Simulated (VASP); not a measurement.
## InAs: single point with PBEsol

The system is InAs.

```
In As
1.0
     0.00000    2.92447    2.92447
     2.92447    0.00000    2.92447
     2.92447    2.92447    0.00000
In As
1 1
Cartesian
  0.0000 0.0000 0.0000
  1.4622 1.4622 1.4622
```

```yaml
Program: VASP 6.6.1
Task: single point
Functional: PBEsol
Potentials_or_basis: VASP PAW PBE potentials, release 64 (In_d, As)
Cutoff: 500 eV
k_mesh: 12 × 12 × 12
Occupations: gaussian, width 0.02 eV
Spin: non-collinear spin, zero start, spin-orbit coupling
Starting_moments: "[[0.0, 0.0, 0.0], [0.0, 0.0, 0.0]] μB"
Dipole_correction: no
Further_INCAR_settings: ALGO = Normal; EDIFF = 1e-06; NBANDS = 30
```

```
Pressure                                              : 8.9 GPa
Net moment                                            : 0.00 μB per cell
Valence electrons inside the program's atomic spheres : In 11.61; As 2.88
```

Moments on the atoms (μB; x, y, z):
```
In  0.00 0.00 0.00
As  0.00 0.00 0.00
```

Wall time 7.4 min on 1 thread of Oxide Virtual Turin-like Processor (shared host), peak memory 0.39 GiB.

Caveat: the cell stands under pressure; the PAW data sets were made with another functional, which shifts forces and pressure a little.
